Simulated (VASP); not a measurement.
# Ta3Si in VASP: single point with PBE

Aim: the single point of Ta3Si with PBE.

Everything below comes from runs of VASP 6.6.1. Logs are shortened: lines on timing, memory, paths and dates and some standing lists are left out, and cuts for length are marked.

## 1. The cell of the first run

The cell holds a slab with vacuum, 4 atoms: a = 2.874 Å, b = 2.874 Å, c = 20.027 Å, α = 90.00°, β = 90.00°, γ = 109.47°.

## 2. Single point, PBE

Contents of INCAR:

```
ALGO = Normal
DIPOL = 0.5 0.5 0.373
EDIFF = 1E-6
ENCUT = 400
GGA = PE
GGA_COMPAT = F
IDIPOL = 3
ISIF = 2
ISMEAR = 0
LASPH = T
LCHARG = T
LDIPOL = T
LELF = T
LREAL = F
LVACPOTAV = T
LVHAR = T
LWAVE = F
NBANDS = 26
NELM = 120
NELMDL = -8
PREC = Accurate
SIGMA = 0.1
```

Contents of KPOINTS:

```
k-points
0
Gamma
  10 10 1
```

Contents of POSCAR:

```
Ta3Si
1.0
    2.8743098520      0.0000000000      0.0000000000
   -0.9581032840      2.7099253168      0.0000000000
    0.0000000000      0.0000000000     20.0266897253
Ta Si
3 1
Direct
    0.5000000000      0.5000000000      0.1997334584
    0.0000000000      0.0000000000      0.3127671381
    0.5000000000      0.5000000000      0.4257663070
    0.5000000000      0.5000000000      0.5553903247
```

Potentials or basis: VASP PAW PBE potentials, release 64 (Ta_pv, Si).

Started as:

```
$ cat potpaw_PBE.64/Ta_pv/POTCAR potpaw_PBE.64/Si/POTCAR > POTCAR
$ mpirun -np 1 vasp_std > vasp.out
```

OUTCAR:

```text
EDIFF = 1E-6
   ENCUT = 400
   GGA = PE
   ISIF = 2
   ISMEAR = 0
   LASPH = T
   LREAL = F
   NELM = 120
   NELMDL = -8
   PREC = Accurate

 ion  position               nearest neighbor table
   1  0.500  0.500  0.200-   2 2.81   2 2.81   2 3.26   2 3.26
   2  0.000  0.000  0.313-   3 2.81   3 2.81   1 2.81   1 2.81   3 3.26   3 3.26   1 3.26   1 3.26

   3  0.500  0.500  0.426-   4 2.60   2 2.81   2 2.81   2 3.26   2 3.26
   4  0.500  0.500  0.555-   3 2.60

  LATTYP: Found a base centered orthorhombic cell.
 ALAT       =     3.3189671336
 B/A-ratio  =     1.4142135624
 C/A-ratio  =     6.0340126670

  Lattice vectors:

 A1 = (   2.8743098520,   0.0000000000,   0.0000000000)
 A2 = (  -0.9581032840,   2.7099253168,   0.0000000000)
 A3 = (   0.0000000000,   0.0000000000,  20.0266897253)

Analysis of symmetry for initial positions (statically):
=====================================================================
 Subroutine PRICEL returns:
 Original cell was already a primitive cell.

 Routine SETGRP: Setting up the symmetry group for a
 base centered orthorhombic supercell.

 Subroutine GETGRP returns: Found  4 space group operations
 (whereof  4 operations were pure point group operations)
 out of a pool of  8 trial point group operations.

The static configuration has the point symmetry C_2v.

Analysis of symmetry for dynamics (positions and initial velocities):
=====================================================================
 Subroutine PRICEL returns:
 Original cell was already a primitive cell.

 Routine SETGRP: Setting up the symmetry group for a
 base centered orthorhombic supercell.

 Subroutine GETGRP returns: Found  4 space group operations
 (whereof  4 operations were pure point group operations)
 out of a pool of  8 trial point group operations.

The dynamic configuration has the point symmetry C_2v.

 Subroutine INISYM returns: Found  4 space group operations
 (whereof  4 operations are pure point group operations),
 and found     1 'primitive' translations

----------------------------------------------------------------------------------------

                                     Primitive cell

  volume of cell :     155.9912

  direct lattice vectors                    reciprocal lattice vectors
     2.874309852  0.000000000  0.000000000     0.347909603  0.123004620  0.000000000
    -0.958103284  2.709925317  0.000000000     0.000000000  0.369013859  0.000000000
[... 89 lines left out ...]
   EDIFF  = 0.1E-05   stopping-criterion for ELM
   LREAL  =      F    real-space projection
   EDIFFG = 0.1E-04   stopping-criterion for IOM
   NSW    =      0    number of steps for IOM
   IBRION =     -1    ionic relax: 0-MD 1-quasi-New 2-CG
   NFREE  =      0    steps in history (QN), initial steepest desc. (CG)
   ISIF   =      2    stress and relaxation
   ISYM   =      2    0-nonsym 1-usesym 2-fastsym
   POTIM  = 0.5000    time-step for ionic-motion
   TEBEG  =    0.0;   TEEND  =   0.0 temperature during run
   PSTRESS=    0.0 pullay stress
   NELECT =      37.0000    total number of electrons
   NUPDOWN=      -1.0000    fix difference up-down
   EMIN   =  10.00;   EMAX   =-10.00  energy-range for DOS
   EFERMI =   0.00;   METHOD = LEGACY
   ISMEAR =     0;   SIGMA  =   0.10  broadening in eV -4-tet -1-fermi 0-gaus
   EFERMI_NEDOS =   21; number of points for ismear=-14 and -15
   IALGO  =     38    algorithm
   IMIX   =      4    mixing-type and parameters
     AMIX     =   0.40;   BMIX     =  1.00
     AMIX_MAG =   1.60;   BMIX_MAG =  1.00
  volume/ion in A,a.u.               =      39.00       263.17
  Fermi-wavevector in a.u.,A,eV,Ry     =   1.013387  1.915024 13.972550  1.026953
  Thomas-Fermi vector in A             =   2.146553
   LORBIT       =      0    0 simple, 1 ext, 2 COOP (PROOUT), +10 PAW based schemes
   GGA     = PE    functional components
   LHFCALC =     F    Hartree Fock is set to
   AEXX    =    0.0000 exact exchange contribution
   IVDW    =     0    specifies the selected vdW correction
   LEPSILON=     F    determine dielectric tensor
   LRPA    =     F    only Hartree local field effects (RPA)
 non-spin polarized calculation
 Gauss-broadening in eV      SIGMA  =   0.10
  energy-cutoff  :      400.00
  volume of cell :      155.99
 maximum number of plane-waves:      2878
   NGX =  9   NGY =  9   NGZ = 65

 dipolmoment           0.000000      0.000000     -0.000484 electrons x Angstroem

 number of electron      37.0000010 magnetization

 dipolmoment           0.000000      0.000000      0.000874 electrons x Angstroem

 Free energy of the ion-electron system (eV)
  ---------------------------------------------------
  ext. energy  EPLUGINS =         0.00000000
  ---------------------------------------------------
  free energy    TOTEN  =       -38.25724746 eV

  energy without entropy =      -38.23850885  energy(sigma->0) =      -38.24787815

 E-fermi :   0.3522     XC(G=0):  -6.5743

 val. band max:        0.3336760209   @ k =   0.4000   0.2000   0.0000
 cond. band min:       0.3688723183   @ k =   0.1000   0.1000   0.0000
 fundamental gap:      0.0351962974
 Fermi energy:         0.3521945781

 k-point     1 :       0.0000    0.0000    0.0000
  band No.  band energies     occupation
      1     -34.1193      2.00000
      2     -33.7849      2.00000
      3     -33.4111      2.00000
      4     -33.3245      2.00000
      5     -33.1609      2.00000
      6     -33.1250      2.00000
[... 685 lines left out ...]
     25       4.0233      0.00000
     26       4.7212      0.00000

 [... further k-points ...]
[... 5 lines left out ...]
  --------------------------------------------------------------------------------------
  -------------------------------------------------------------------------------------
  Total       -3.9382333     -4.0786848      1.0533946     -0.1986284      0.0000000      0.0000000
  in kB      -40.4493871    -41.8919568     10.8193608     -2.0401016      0.0000000      0.0000000
  external PRESSURE =     -23.8406611 kB  Pullay stress =       0.0000000 kB

 VOLUME and BASIS-vectors are now :
 -----------------------------------------------------------------------------
  energy-cutoff  :      400.00
  volume of cell :      155.99
      direct lattice vectors                 reciprocal lattice vectors
     2.874309852  0.000000000  0.000000000     0.347909603  0.123004620  0.000000000
    -0.958103284  2.709925317  0.000000000     0.000000000  0.369013859  0.000000000
     0.000000000  0.000000000 20.026689725     0.000000000  0.000000000  0.049933365

 POSITION                                       TOTAL-FORCE (eV/Angst)
 -----------------------------------------------------------------------------------
      0.95810      1.35496      4.00000        -0.000000      0.000000     -0.001519
      0.00000      0.00000      6.26369        -0.000000      0.000000     -0.475319
      0.95810      1.35496      8.52669         0.000000      0.000000      0.474261
      0.95810      1.35496     11.12263         0.000000      0.000000      0.002578
 -----------------------------------------------------------------------------------
    total drift:                                0.000000      0.000000      0.000105

  FREE ENERGIE OF THE ION-ELECTRON SYSTEM (eV)
  ---------------------------------------------------
  free  energy   TOTEN  =       -38.2572474550 eV

  energy  without entropy=      -38.2385088548  energy(sigma->0) =      -38.24787815

 vacuum level on the upper side and lower side of the slab         5.145         5.124
```

stdout:

```text
POSCAR found type information on POSCAR TaSi
 POSCAR found :  2 types and       4 ions
 scaLAPACK will be used
 LDA part: xc-table for (Slater+PW92), standard interpolation
 POSCAR, INCAR and KPOINTS ok, starting setup
 FFT: planning ... GRIDC
 FFT: planning ... GRID_SOFT
 FFT: planning ... GRID
 WAVECAR not read
 entering main loop
 -----------------------------------------------------------------------------
|                                                                             |
|           W    W    AA    RRRRR   N    N  II  N    N   GGGG   !!!           |
|           W    W   A  A   R    R  NN   N  II  NN   N  G    G  !!!           |
|           W    W  A    A  R    R  N N  N  II  N N  N  G       !!!           |
|           W WW W  AAAAAA  RRRRR   N  N N  II  N  N N  G  GGG   !            |
|           WW  WW  A    A  R   R   N   NN  II  N   NN  G    G                |
|           W    W  A    A  R    R  N    N  II  N    N   GGGG   !!!           |
|                                                                             |
|     Did not find any points to average over, which means that no vacuum     |
|     field-free region was found. Please increase the size of  your cell     |
|     in the dimension of the dipole correction to obtain accurate            |
|     workfunction values.                                                    |
|                                                                             |
 -----------------------------------------------------------------------------
```

Run time: 5 min. Hardware: 1 thread of Intel Xeon 8481C, shared host; peak memory 0.25 GiB.

What came out:

* Free energy: -38.2572 eV
* Largest force: 0.475 eV/Å
* Band gap on the k mesh: zero (an odd number of electrons rules out a gap without spin polarisation)

Forces on the atoms (eV/Å):
```
Ta   0.000  0.000 -0.002
Ta   0.000  0.000 -0.475
Ta   0.000  0.000  0.474
Si   0.000  0.000  0.003
```

Caveat: spin-orbit coupling is left out, which moves the levels of the heavy elements.

The gap in the log of VASP goes by the Fermi energy; the results here count the filled bands.